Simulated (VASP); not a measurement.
# Mn (Im-3m) in VASP: a series of runs

Runs on Mn. Level: PBE. Tasks: single point.

Program: VASP 6.6.1. These are calculated values, not measurements. Logs are shortened: lines on timing, memory, paths and dates and some standing lists are left out, and cuts for length are marked.

**1. The cell of the first run**

The structure is cubic, space group Im-3m (No. 229). Conventional cell: a = 2.746 Å, b = 2.746 Å, c = 2.746 Å, α = 90.00°, β = 90.00°, γ = 90.00°. Mn (site symmetry m-3m) has 14 Mn at 2.38 to 2.75 Å within 3.1 Å.

**2. Single point, PBE**

INCAR reads:

```
  PREC = Accurate
  ENCUT = 520
  EDIFF = 1E-6
  ISMEAR = -1
  SIGMA = 0.06122561905347299
  LREAL = F
  LASPH = T
  NELM = 100
  ALGO = Normal
  ISIF = 2
  LWAVE = F
  LCHARG = F
  GGA = PE
  NBANDS = 12
```

KPOINTS reads:

```
regular mesh
0
Gamma
  19 19 19
```

POSCAR reads:

```
Mn
1.0
   -1.3730911922      1.3730911922      1.3730911922
    1.3730911922     -1.3730911922      1.3730911922
    1.3730911922      1.3730911922     -1.3730911922
Mn
1
Direct
    0.0000000000      0.0000000000      0.0000000000
```

Potentials or basis: VASP PAW PBE potentials, release 64 (Mn_pv).

The run is started by

```
$ cat potpaw_PBE.64/Mn_pv/POTCAR > POTCAR
$ mpirun -np 1 vasp_std > vasp.out
```

OUTCAR:

```text
PREC = Accurate
   ENCUT = 520
   EDIFF = 1E-6
   ISMEAR = -1
   LREAL = F
   LASPH = T
   NELM = 100
   ISIF = 2
   GGA = PE

 ion  position               nearest neighbor table
   1  0.000  0.000  0.000-

  LATTYP: Found a body centered cubic cell.
 ALAT       =     2.7461823844

  Lattice vectors:

 A1 = (  -1.3730911922,   1.3730911922,   1.3730911922)
 A2 = (   1.3730911922,  -1.3730911922,   1.3730911922)
 A3 = (   1.3730911922,   1.3730911922,  -1.3730911922)

Analysis of symmetry for initial positions (statically):
=====================================================================
 Subroutine PRICEL returns:
 Original cell was already a primitive cell.

 Routine SETGRP: Setting up the symmetry group for a
 body centered cubic supercell.

 Subroutine GETGRP returns: Found 48 space group operations
 (whereof 48 operations were pure point group operations)
 out of a pool of 48 trial point group operations.

The static configuration has the point symmetry O_h .

Analysis of symmetry for dynamics (positions and initial velocities):
=====================================================================
 Subroutine PRICEL returns:
 Original cell was already a primitive cell.

 Routine SETGRP: Setting up the symmetry group for a
 body centered cubic supercell.

 Subroutine GETGRP returns: Found 48 space group operations
 (whereof 48 operations were pure point group operations)
 out of a pool of 48 trial point group operations.

The dynamic configuration has the point symmetry O_h .

 Subroutine INISYM returns: Found 48 space group operations
 (whereof 48 operations are pure point group operations),
 and found     1 'primitive' translations

----------------------------------------------------------------------------------------

                                     Primitive cell

  volume of cell :      10.3552

  direct lattice vectors                    reciprocal lattice vectors
    -1.373091192  1.373091192  1.373091192     0.000000000  0.364141874  0.364141874
     1.373091192 -1.373091192  1.373091192     0.364141874  0.000000000  0.364141874
     1.373091192  1.373091192 -1.373091192     0.364141874  0.364141874  0.000000000

  length of vectors
     2.378263708  2.378263708  2.378263708     0.514974377  0.514974377  0.514974377

  position of ions in fractional coordinates (direct lattice)
     0.000000000  0.000000000  0.000000000

  ion indices of the primitive-cell ions
   primitive index   ion index
                 1           1

----------------------------------------------------------------------------------------

 KPOINTS: regular mesh

Automatic generation of k-mesh.
 Grid dimensions read from file:
 generate k-points for:   19   19   19

 Generating k-lattice:

  Cartesian coordinates                     Fractional coordinates (reciprocal lattice)
     0.000000000  0.019165362  0.019165362     0.052631579  0.000000000  0.000000000
     0.019165362  0.000000000  0.019165362     0.000000000  0.052631579  0.000000000
     0.019165362  0.019165362  0.000000000     0.000000000  0.000000000  0.052631579

  Length of vectors
     0.027103915  0.027103915  0.027103915

  Shift w.r.t. Gamma in fractional coordinates (k-lattice)
     0.000000000  0.000000000  0.000000000

 Subroutine IBZKPT returns following result:
 ===========================================

 Found    220 irreducible k-points:

 Following reciprocal coordinates:
            Coordinates               Weight
  0.000000  0.000000  0.000000      1.000000
  0.052632  0.000000  0.000000     12.000000
  0.105263  0.000000  0.000000     12.000000
  0.157895  0.000000  0.000000     12.000000
  0.210526  0.000000  0.000000     12.000000
  0.263158  0.000000  0.000000     12.000000
[... 16 lines left out ...]
  0.263158  0.105263  0.000000     48.000000
  0.315789  0.105263 -0.000000     48.000000
 [... further k-points ...]
   k-points           NKPTS =    220   k-points in BZ     NKDIM =    220   number of bands    NBANDS=     12
   number of dos      NEDOS =    301   number of ions     NIONS =      1
   total plane-waves  NPLWV =   5832
   dimension x,y,z NGX =    18 NGY =   18 NGZ =   18
   dimension x,y,z NGXF=    36 NGYF=   36 NGZF=   36
   ions per type =               1
   NGX,Y,Z   is equivalent  to a cutoff of  12.58, 12.58, 12.58 a.u.
   NGXF,Y,Z  is equivalent  to a cutoff of  25.16, 25.16, 25.16 a.u.
 SYSTEM =  unknown system
   PREC   = accura    normal or accurate (medium, high low for compatibility)
   ISTART =      0    job   : 0-new  1-cont  2-samecut
   ICHARG =      2    charge: 1-file 2-atom 10-const
   ISPIN  =      1    spin polarized calculation?
   LNONCOLLINEAR =      F non collinear calculations
   LSORBIT =      F    spin-orbit coupling
   LASPH  =      T    aspherical Exc in radial PAW
   ENCUT  =  520.0 eV  38.22 Ry    6.18 a.u.   4.42  4.42  4.42*2*pi/ulx,y,z
   NELM   =    100;   NELMIN=  2; NELMDL= -5     # of ELM steps
   EDIFF  = 0.1E-05   stopping-criterion for ELM
   LREAL  =      F    real-space projection
   EDIFFG = 0.1E-04   stopping-criterion for IOM
   NSW    =      0    number of steps for IOM
   IBRION =     -1    ionic relax: 0-MD 1-quasi-New 2-CG
   NFREE  =      0    steps in history (QN), initial steepest desc. (CG)
   ISIF   =      2    stress and relaxation
   ISYM   =      2    0-nonsym 1-usesym 2-fastsym
   POTIM  = 0.5000    time-step for ionic-motion
   TEBEG  =    0.0;   TEEND  =   0.0 temperature during run
   PSTRESS=    0.0 pullay stress
   NELECT =      13.0000    total number of electrons
   NUPDOWN=      -1.0000    fix difference up-down
   EMIN   =  10.00;   EMAX   =-10.00  energy-range for DOS
   EFERMI =   0.00;   METHOD = LEGACY
   ISMEAR =    -1;   SIGMA  =   0.06  broadening in eV -4-tet -1-fermi 0-gaus
   EFERMI_NEDOS =   21; number of points for ismear=-14 and -15
   IALGO  =     38    algorithm
   IMIX   =      4    mixing-type and parameters
     AMIX     =   0.40;   BMIX     =  1.00
     AMIX_MAG =   1.60;   BMIX_MAG =  1.00
  volume/ion in A,a.u.               =      10.36        69.88
  Fermi-wavevector in a.u.,A,eV,Ry     =   1.766051  3.337352 42.435701  3.118936
  Thomas-Fermi vector in A             =   2.833711
   LORBIT       =      0    0 simple, 1 ext, 2 COOP (PROOUT), +10 PAW based schemes
   GGA     = PE    functional components
   LHFCALC =     F    Hartree Fock is set to
   AEXX    =    0.0000 exact exchange contribution
   IVDW    =     0    specifies the selected vdW correction
   LEPSILON=     F    determine dielectric tensor
   LRPA    =     F    only Hartree local field effects (RPA)
 non-spin polarized calculation
  energy-cutoff  :      520.00
  volume of cell :       10.36
 maximum number of plane-waves:       321
 NGX is ok and might be reduce to    18
   NGX =  9   NGY =  9   NGZ =  9

 number of electron      12.9999978 magnetization

 Free energy of the ion-electron system (eV)
  ---------------------------------------------------
  ext. energy  EPLUGINS =         0.00000000
  ---------------------------------------------------
  free energy    TOTEN  =        -8.83428779 eV

  energy without entropy =       -8.80815904  energy(sigma->0) =       -8.82122342

 E-fermi :  11.3888     XC(G=0): -14.2509

 val. band max:       11.3752284760   @ k =   0.2105   0.0526   0.0000
 cond. band min:      11.3912873430   @ k =  -0.4737   0.4737   0.1053
 fundamental gap:      0.0160588670
 Fermi energy:        11.3887757413

 k-point     1 :       0.0000    0.0000    0.0000
  band No.  band energies     occupation
      1     -36.6073      2.00000
      2     -36.6073      2.00000
      3     -36.6073      2.00000
      4       2.5625      2.00000
      5       9.7112      2.00000
      6       9.7112      2.00000
      7       9.7112      2.00000
      8      11.7452      0.00590
      9      11.7453      0.00590
     10      35.4268      0.00000
     11      35.4268      0.00000
     12      35.4268      0.00000

 k-point     2 :       0.0526    0.0000    0.0000
  band No.  band energies     occupation
      1     -36.6314      2.00000
      2     -36.6147      2.00000
      3     -36.6073      2.00000
      4       2.6910      2.00000
      5       9.6649      2.00000
      6       9.7049      2.00000
      7       9.7941      2.00000
      8      11.6937      0.01364
      9      11.7486      0.00559
     10      35.0437      0.00000
     11      35.3733      0.00000
     12      35.4957      0.00000

 k-point     3 :       0.1053    0.0000    0.0000
  band No.  band energies     occupation
      1     -36.7012      2.00000
      2     -36.6364      2.00000
      3     -36.6077      2.00000
      4       3.0673      2.00000
      5       9.5325      2.00000
      6       9.6745      2.00000
      7      10.0376      2.00000
      8      11.5689      0.10018
      9      11.7599      0.00465
     10      33.9838      0.00000
     11      35.1198      0.00000
     12      35.6868      0.00000
[... 286 lines left out ...]
 k-point    23 :       0.2632    0.1053    0.0000
  band No.  band energies     occupation
      1     -37.2209      2.00000
      2     -36.8115      2.00000
      3     -36.6424      2.00000
      4       6.1300      2.00000
      5       8.6133      2.00000
      6       9.2871      2.00000
      7      11.4106      0.82327
      8      12.0518      0.00004
      9      12.6511      0.00000
     10      26.2378      0.00000
     11      30.1811      0.00000
     12      34.7545      0.00000

 k-point    24 :       0.3158    0.1053   -0.0000
  band No.  band energies     occupation
      1     -37.3204      2.00000
      2     -36.8562      2.00000
      3     -36.6439      2.00000
      4       6.4353      2.00000
      5       8.4296      2.00000
      6       9.7394      2.00000
      7      11.5546      0.12493
      8      12.1489      0.00001
      9      13.3822      0.00000
     10      24.1528      0.00000
     11      29.4465      0.00000
     12      33.6726      0.00000

 [... further k-points ...]

------------------------ aborting loop because EDIFF is reached ----------------------------------------

  FORCE on cell =-STRESS in cart. coord.  units (eV):
  Direction    XX          YY          ZZ          XY          YZ          ZX
  --------------------------------------------------------------------------------------
  -------------------------------------------------------------------------------------
  Total        0.7931560      0.7931560      0.7931560      0.0000000      0.0000000      0.0000000
  in kB      122.7187873    122.7187873    122.7187873      0.0000000      0.0000000      0.0000000
  external PRESSURE =     122.7187873 kB  Pullay stress =       0.0000000 kB

 VOLUME and BASIS-vectors are now :
 -----------------------------------------------------------------------------
  energy-cutoff  :      520.00
  volume of cell :       10.36
      direct lattice vectors                 reciprocal lattice vectors
    -1.373091192  1.373091192  1.373091192     0.000000000  0.364141874  0.364141874
     1.373091192 -1.373091192  1.373091192     0.364141874  0.000000000  0.364141874
     1.373091192  1.373091192 -1.373091192     0.364141874  0.364141874  0.000000000

 POSITION                                       TOTAL-FORCE (eV/Angst)
 -----------------------------------------------------------------------------------
      0.00000      0.00000      0.00000        -0.000000     -0.000000     -0.000000
 -----------------------------------------------------------------------------------
    total drift:                                0.000000      0.000000      0.000000

  FREE ENERGIE OF THE ION-ELECTRON SYSTEM (eV)
  ---------------------------------------------------
  free  energy   TOTEN  =        -8.8342877919 eV

  energy  without entropy=       -8.8081590386  energy(sigma->0) =       -8.82122342
```

It took 14 s on 1 thread of Intel Xeon 6975P-C, shared host; peak memory 0.14 GiB.

Results:

- Free energy: -8.8343 eV
- Pressure: 12.3 GPa

Caveat: the run has no spin polarisation. Spin polarisation is off, so any magnetic state and its effect on volume and gap are missing.

**3. Single point, PBE**

This run uses another cell than the first one, of 10.57 Å³/atom, 1.021 times its volume.

INCAR reads:

```
PREC = Accurate
ENCUT = 520
EDIFF = 1E-6
ISMEAR = -1
SIGMA = 0.06122561905347299
LREAL = F
LASPH = T
NELM = 60
ALGO = Normal
ISIF = 2
LWAVE = F
LCHARG = F
GGA = PE
NBANDS = 12
```

KPOINTS reads:

```
Automatic mesh
0
Gamma
  19 19 19
```

POSCAR reads:

```
Mn
1.0
   -1.3825610859      1.3825610859      1.3825610859
    1.3825610859     -1.3825610859      1.3825610859
    1.3825610859      1.3825610859     -1.3825610859
Mn
1
Direct
    0.0000000000      0.0000000000      0.0000000000
```

Potentials or basis: VASP PAW PBE potentials, release 64 (Mn_pv).

The run is started by

```
$ cat potpaw_PBE.64/Mn_pv/POTCAR > POTCAR
$ mpirun -np 1 vasp_std > vasp.out
```

It took 16 s on 1 thread of Intel Xeon 6975P-C, shared host; peak memory 0.14 GiB.

The run converged. Its results:

| Item | Value |
| --- | --- |
| Free energy | -8.8464 eV |
| Pressure | 5.7 GPa |

Levels at points of the mesh, in eV from the Fermi level:
```
           k point  band 2  band 3  band 4  band 5  band 6  band 7  band 8  band 9  band 10  band 11
(0.00, 0.00, 0.00)  -48.00  -48.00   -8.73   -1.63   -1.63   -1.63    0.35    0.35    23.87    23.87
```

Caveat: the run has no spin polarisation. Spin polarisation is off, so any magnetic state and its effect on volume and gap are missing.
